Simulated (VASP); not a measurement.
# C in VASP: single point with LDA

Aim: the single point of C with LDA.

Program: VASP 6.6.1. These are calculated values, not measurements. Logs are shortened: lines on timing, memory, paths and dates and some standing lists are left out, and cuts for length are marked.

### Step 1. The cell of the first run

The cell holds a sheet with vacuum, 2 atoms: a = 2.444 Å, b = 2.444 Å, c = 23.800 Å, α = 90.00°, β = 90.00°, γ = 120.00°.

### Step 2. Single point, LDA

File INCAR:

```
SYSTEM = C
ALGO = Normal
DIPOL = 0.5 0.5 0.294
EDIFF = 1E-6
ENCUT = 520
GGA_COMPAT = .False.
IDIPOL = 3
ISIF = 2
ISMEAR = 0
LASPH = .True.
LCHARG = .False.
LDIPOL = .True.
LREAL = .False.
LWAVE = .False.
NBANDS = 11
NELM = 120
NELMDL = -8
PREC = Accurate
SIGMA = 0.03
```

File KPOINTS:

```
k-points
0
Gamma
  18 18 1
  0 0 0
```

File POSCAR:

```
C
1.0
    2.4444568919      0.0000000000      0.0000000000
   -1.2222284459      2.1169617668      0.0000000000
    0.0000000000      0.0000000000     23.8000000000
C
2
Direct
    0.3333333333      0.6666666667      0.2941176471
    0.6666666667      0.3333333333      0.2941176471
```

Potentials or basis: VASP PAW LDA potentials, release 64 (C).

The run is started by

```console
cat potpaw_LDA.64/C/POTCAR > POTCAR
mpirun -np 1 vasp_std > vasp.out
```

OUTCAR:

```text
SYSTEM = C
   EDIFF = 1E-6
   ENCUT = 520
   ISIF = 2
   ISMEAR = 0
   LASPH = .True.
   LREAL = .False.
   NELM = 120
   NELMDL = -8
   PREC = Accurate

 ion  position               nearest neighbor table
   1  0.333  0.667  0.294-   2 1.41   2 1.41   2 1.41
   2  0.667  0.333  0.294-   1 1.41   1 1.41   1 1.41

  LATTYP: Found a hexagonal cell.
 ALAT       =     2.4444568919
 C/A-ratio  =     9.7363140577

  Lattice vectors:

 A1 = (   2.4444568919,   0.0000000000,   0.0000000000)
 A2 = (  -1.2222284459,   2.1169617668,   0.0000000000)
 A3 = (   0.0000000000,   0.0000000000,  23.8000000000)

Analysis of symmetry for initial positions (statically):
=====================================================================
 Subroutine PRICEL returns:
 Original cell was already a primitive cell.

 Routine SETGRP: Setting up the symmetry group for a
 hexagonal supercell.

 Subroutine GETGRP returns: Found 24 space group operations
 (whereof 12 operations were pure point group operations)
 out of a pool of 24 trial point group operations.

The static configuration has the point symmetry C_6v.
 The point group associated with its full space group is D_6h.

Analysis of symmetry for dynamics (positions and initial velocities):
=====================================================================
 Subroutine PRICEL returns:
 Original cell was already a primitive cell.

 Routine SETGRP: Setting up the symmetry group for a
 hexagonal supercell.

 Subroutine GETGRP returns: Found 24 space group operations
 (whereof 12 operations were pure point group operations)
 out of a pool of 24 trial point group operations.

The dynamic configuration has the point symmetry C_6v.
 The point group associated with its full space group is D_6h.

 Subroutine INISYM returns: Found 24 space group operations
 (whereof 12 operations are pure point group operations),
 and found     1 'primitive' translations

----------------------------------------------------------------------------------------

                                     Primitive cell

  volume of cell :     123.1608

  direct lattice vectors                    reciprocal lattice vectors
     2.444456892  0.000000000  0.000000000     0.409088826  0.236187544  0.000000000
    -1.222228446  2.116961767  0.000000000     0.000000000  0.472375088  0.000000000
     0.000000000  0.000000000 23.800000000     0.000000000  0.000000000  0.042016807

  length of vectors
     2.444456892  2.444456892 23.800000000     0.472375088  0.472375088  0.042016807

  position of ions in fractional coordinates (direct lattice)
     0.333333333  0.666666667  0.294117647
     0.666666667  0.333333333  0.294117647

  ion indices of the primitive-cell ions
   primitive index   ion index
                 1           1
                 2           2

----------------------------------------------------------------------------------------

 KPOINTS: k-points

Automatic generation of k-mesh.
 Grid dimensions read from file:
 generate k-points for:   18   18    1

 Generating k-lattice:

  Cartesian coordinates                     Fractional coordinates (reciprocal lattice)
     0.022727157  0.013121530  0.000000000     0.055555556  0.000000000  0.000000000
     0.000000000  0.026243060  0.000000000     0.000000000  0.055555556  0.000000000
     0.000000000  0.000000000  0.042016807     0.000000000  0.000000000  1.000000000

  Length of vectors
     0.026243060  0.026243060  0.042016807

  Shift w.r.t. Gamma in fractional coordinates (k-lattice)
     0.000000000  0.000000000  0.000000000

 Subroutine IBZKPT returns following result:
 ===========================================

 Found     37 irreducible k-points:

 Following reciprocal coordinates:
            Coordinates               Weight
  0.000000  0.000000  0.000000      1.000000
  0.055556  0.000000  0.000000      6.000000
  0.111111  0.000000  0.000000      6.000000
  0.166667  0.000000  0.000000      6.000000
  0.222222 -0.000000  0.000000      6.000000
  0.277778 -0.000000  0.000000      6.000000
[... 16 lines left out ...]
  0.333333  0.111111  0.000000     12.000000
  0.388889  0.111111  0.000000     12.000000
 [... further k-points ...]
   k-points           NKPTS =     37   k-points in BZ     NKDIM =     37   number of bands    NBANDS=     11
   number of dos      NEDOS =    301   number of ions     NIONS =      2
   total plane-waves  NPLWV =  58320
   dimension x,y,z NGX =    18 NGY =   18 NGZ =  180
   dimension x,y,z NGXF=    36 NGYF=   36 NGZF=  360
   ions per type =               2
   NGX,Y,Z   is equivalent  to a cutoff of  12.24, 12.24, 12.57 a.u.
   NGXF,Y,Z  is equivalent  to a cutoff of  24.48, 24.48, 25.15 a.u.
 SYSTEM =  C
   PREC   = accura    normal or accurate (medium, high low for compatibility)
   ISTART =      0    job   : 0-new  1-cont  2-samecut
   ICHARG =      2    charge: 1-file 2-atom 10-const
   ISPIN  =      1    spin polarized calculation?
   LNONCOLLINEAR =      F non collinear calculations
   LSORBIT =      F    spin-orbit coupling
   LASPH  =      T    aspherical Exc in radial PAW
   ENCUT  =  520.0 eV  38.22 Ry    6.18 a.u.   4.55  4.55 44.25*2*pi/ulx,y,z
   NELM   =    120;   NELMIN=  2; NELMDL= -8     # of ELM steps
   EDIFF  = 0.1E-05   stopping-criterion for ELM
   LREAL  =      F    real-space projection
   EDIFFG = 0.1E-04   stopping-criterion for IOM
   NSW    =      0    number of steps for IOM
   IBRION =     -1    ionic relax: 0-MD 1-quasi-New 2-CG
   NFREE  =      0    steps in history (QN), initial steepest desc. (CG)
   ISIF   =      2    stress and relaxation
   ISYM   =      2    0-nonsym 1-usesym 2-fastsym
   POTIM  = 0.5000    time-step for ionic-motion
   TEBEG  =    0.0;   TEEND  =   0.0 temperature during run
   PSTRESS=    0.0 pullay stress
   NELECT =       8.0000    total number of electrons
   NUPDOWN=      -1.0000    fix difference up-down
   EMIN   =  10.00;   EMAX   =-10.00  energy-range for DOS
   EFERMI =   0.00;   METHOD = LEGACY
   ISMEAR =     0;   SIGMA  =   0.03  broadening in eV -4-tet -1-fermi 0-gaus
   EFERMI_NEDOS =   21; number of points for ismear=-14 and -15
   IALGO  =     38    algorithm
   IMIX   =      4    mixing-type and parameters
     AMIX     =   0.40;   BMIX     =  1.00
     AMIX_MAG =   1.60;   BMIX_MAG =  1.00
  volume/ion in A,a.u.               =      61.58       415.56
  Fermi-wavevector in a.u.,A,eV,Ry     =   0.658083  1.243597  5.892320  0.433073
  Thomas-Fermi vector in A             =   1.729793
   LORBIT       =      0    0 simple, 1 ext, 2 COOP (PROOUT), +10 PAW based schemes
   GGA     = CA    functional components
   LHFCALC =     F    Hartree Fock is set to
   AEXX    =    0.0000 exact exchange contribution
   IVDW    =     0    specifies the selected vdW correction
   LEPSILON=     F    determine dielectric tensor
   LRPA    =     F    only Hartree local field effects (RPA)
 non-spin polarized calculation
 Gauss-broadening in eV      SIGMA  =   0.03
  energy-cutoff  :      520.00
  volume of cell :      123.16
 maximum number of plane-waves:      3366
   NGX =  9   NGY =  9   NGZ = 89

 dipolmoment           0.000000      0.000000     -0.000000 electrons x Angstroem

 number of electron       7.9999998 magnetization

 dipolmoment           0.000000      0.000000      0.000002 electrons x Angstroem

 Free energy of the ion-electron system (eV)
  ---------------------------------------------------
  ext. energy  EPLUGINS =         0.00000000
  ---------------------------------------------------
  free energy    TOTEN  =       -20.17430872 eV

  energy without entropy =      -20.17409976  energy(sigma->0) =      -20.17420424

 E-fermi :  -3.1727     XC(G=0):  -1.8796

 val. band max:       -3.1726935690   @ k =   0.3333   0.3333   0.0000
 cond. band min:      -3.1726935641   @ k =   0.3333   0.3333   0.0000
 fundamental gap:      0.0000000050
 Fermi energy:        -3.1726935665

 k-point     1 :       0.0000    0.0000    0.0000
  band No.  band energies     occupation
      1     -22.6815      2.00000
      2     -10.9908      2.00000
      3      -6.2006      2.00000
      4      -6.2006      2.00000
      5       0.1551      0.00000
      6       1.1015      0.00000
      7       1.3686      0.00000
      8       1.9442      0.00000
      9       2.2806      0.00000
     10       3.3769      0.00000
     11       3.8271      0.00000

 k-point     2 :       0.0556    0.0000    0.0000
  band No.  band energies     occupation
      1     -22.6079      2.00000
      2     -10.9016      2.00000
      3      -6.4933      2.00000
      4      -6.3610      2.00000
      5       0.2550      0.00000
      6       1.2034      0.00000
      7       1.4721      0.00000
      8       2.0468      0.00000
      9       2.3832      0.00000
     10       3.4788      0.00000
     11       3.9284      0.00000

 k-point     3 :       0.1111    0.0000    0.0000
  band No.  band energies     occupation
      1     -22.3874      2.00000
      2     -10.6349      2.00000
      3      -7.3001      2.00000
      4      -6.7867      2.00000
      5       0.5548      0.00000
      6       1.5088      0.00000
      7       1.7824      0.00000
      8       2.3547      0.00000
      9       2.6912      0.00000
     10       3.7845      0.00000
     11       4.2322      0.00000
[... 267 lines left out ...]
 k-point    23 :       0.3333    0.1111    0.0000
  band No.  band energies     occupation
      1     -18.9477      2.00000
      2     -14.0548      2.00000
      3     -10.2444      2.00000
      4      -6.6896      2.00000
      5       0.1818      0.00000
      6       5.3057      0.00000
      7       5.9119      0.00000
      8       6.3224      0.00000
      9       6.7485      0.00000
     10       7.2493      0.00000
     11       7.6242      0.00000

 k-point    24 :       0.3889    0.1111    0.0000
  band No.  band energies     occupation
      1     -17.9315      2.00000
      2     -15.3698      2.00000
      3     -10.4704      2.00000
      4      -5.7625      2.00000
      5      -1.0415      0.00000
      6       5.7814      0.00000
      7       6.8010      0.00000
      8       7.7335      0.00000
      9       8.2987      0.00000
     10       8.7402      0.00000
     11       9.1558      0.00000

 [... further k-points ...]

------------------------ aborting loop because EDIFF is reached ----------------------------------------

 vacuum level on the upper side and lower side of the slab       (xc-potential included)        -0.010        -0.010

  FORCE on cell =-STRESS in cart. coord.  units (eV):
  Direction    XX          YY          ZZ          XY          YZ          ZX
  --------------------------------------------------------------------------------------
  -------------------------------------------------------------------------------------
  Total        0.1519599      0.1519599     -0.0140649      0.0000000      0.0000000     -0.0000000
  in kB        1.9768199      1.9768199     -0.1829677      0.0000000      0.0000000     -0.0000000
  external PRESSURE =       1.2568907 kB  Pullay stress =       0.0000000 kB

 VOLUME and BASIS-vectors are now :
 -----------------------------------------------------------------------------
  energy-cutoff  :      520.00
  volume of cell :      123.16
      direct lattice vectors                 reciprocal lattice vectors
     2.444456892  0.000000000  0.000000000     0.409088826  0.236187544  0.000000000
    -1.222228446  2.116961767  0.000000000     0.000000000  0.472375088  0.000000000
     0.000000000  0.000000000 23.800000000     0.000000000  0.000000000  0.042016807

 POSITION                                       TOTAL-FORCE (eV/Angst)
 -----------------------------------------------------------------------------------
     -0.00000      1.41131      7.00000        -0.000000      0.000000     -0.000000
      1.22223      0.70565      7.00000         0.000000     -0.000000      0.000000
 -----------------------------------------------------------------------------------
    total drift:                                0.000000      0.000000      0.000022

  FREE ENERGIE OF THE ION-ELECTRON SYSTEM (eV)
  ---------------------------------------------------
  free  energy   TOTEN  =       -20.1743087232 eV

  energy  without entropy=      -20.1740997641  energy(sigma->0) =      -20.17420424

 vacuum level on the upper side and lower side of the slab         1.296         1.296
```

Wall time 67 s (1 thread of Intel Xeon (Emerald Rapids), shared host); peak memory 0.2 GiB.

What came out:

| Item | Value |
| --- | --- |
| Free energy | -20.1743 eV |
| Band gap on the k mesh | zero (filled and empty bands touch) |
